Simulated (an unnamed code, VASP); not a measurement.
**Fe3F: VASP beside the unnamed code**

Contents of INCAR:

```
SYSTEM = Fe3F
PREC = Accurate
ENCUT = 800
EDIFF = 1E-6
ISMEAR = 0
SIGMA = 0.1
LREAL = .FALSE.
LASPH = .TRUE.
NELM = 300
ALGO = All
ISIF = 2
LWAVE = .FALSE.
LCHARG = .TRUE.
ISPIN = 2
MAGMOM = 4 4 4 0
LORBIT = 11
LMAXMIX = 4
GGA = PE
LVHAR = .TRUE.
NBANDS = 28
GGA_COMPAT = .FALSE.
ISEARCH = 1
KPAR = 4
```

File KPOINTS:

```
regular mesh
0
G
  6 6 6
  0 0 0
```

Contents of POSCAR:

```
Fe3F
1.0
    0.0000000000      2.7869633200      2.7869633200
    2.7869633200      0.0000000000      2.7869633200
    2.7869633200      2.7869633200      0.0000000000
Fe F
3 1
Direct
    0.2500000000      0.2500000000      0.2500000000
    0.7500000000      0.7500000000      0.7500000000
    0.5000000000      0.5000000000      0.5000000000
    0.0000000000      0.0000000000      0.0000000000
```

Input for the unnamed code:

```yaml
crystal:
  lattice:
    - [0.0, 2.78696332, 2.78696332]
    - [2.78696332, 0.0, 2.78696332]
    - [2.78696332, 2.78696332, 0.0]
  atoms:
    - { symbol: Fe, position: [0.25, 0.25, 0.25], spin: 4.0 }
    - { symbol: Fe, position: [0.75, 0.75, 0.75], spin: 4.0 }
    - { symbol: Fe, position: [0.5, 0.5, 0.5], spin: 4.0 }
    - { symbol: F, position: [0.0, 0.0, 0.0] }
basis:
  ecutwfc: 420
kpoints:
  mp_grid: { grid: [6, 6, 6] }
hamiltonian:
  xc: pbe
scf:
  occupations: { method: gaussian, width: 0.1 }
  lower_state_search: "off"
output:
  forces: true
  stress: true
  eigenvalues: true
  populations: true
magnetization:
  spin_polarized: true
```

Change from the starting cell: species swapped into the NdCd3 type (Fm-3m, No. 225).

Alike in both runs: task single point; functional PBE; k mesh 6 × 6 × 6; occupations gaussian, width 0.1 eV; collinear spin.

```csv
,VASP,unnamed code
version,VASP 6.6.1,unnamed code
potentials or method,"VASP PAW PBE potentials, release 64 (Fe, F)","scalar-relativistic, plane waves, PAW"
plane-wave cutoff (eV),800,420
valence electrons in the cell,31,55
```

The unnamed code gave:

```
gap on the k mesh at the Fermi level (eV)                     : none
pressure (GPa)                                                : 19.3
net moment per atom (μB)                                      : 2.08
size of the moment on the site where the two differ most (μB) : 2.83
```

**Question.** What did VASP give for the same quantities?

**Answer.** gap on the k mesh at the Fermi level (eV): none; pressure (GPa): 18.8; net moment per atom (μB): 2.08; size of the moment on the site where the two differ most (μB): 2.83.

Site moments also hang on the region over which each program counts them. A gap of «none» marks a metal or a gap that the smearing closes. The functional is the same, so the differences come from potentials, cutoffs and numerics. VASP's potentials hold 31 valence electrons a cell and the unnamed code's 55, so a difference there can come from the potentials and not from the codes.

Cost of the runs:

|  | VASP | unnamed code |
| --- | --- | --- |
| wall time | not given | 5.2 s |
| run on | 4 cores (one MPI rank each) | 1 thread |
| processor | Intel Xeon Platinum 8559C (Emerald Rapids) | Arm Neoverse V2 |
| launch command | `mpirun -np 4 vasp_std > vasp.out` | `dft run input.yaml --threads 1 --pin off --max-ram 2048MiB --backend cpu --events-out ev --progress --plain --runs-dir out` |

Each time is that of a single run on a host shared with other jobs, which can slow it. A time includes anything else that the run computed. The unnamed code was a development build.
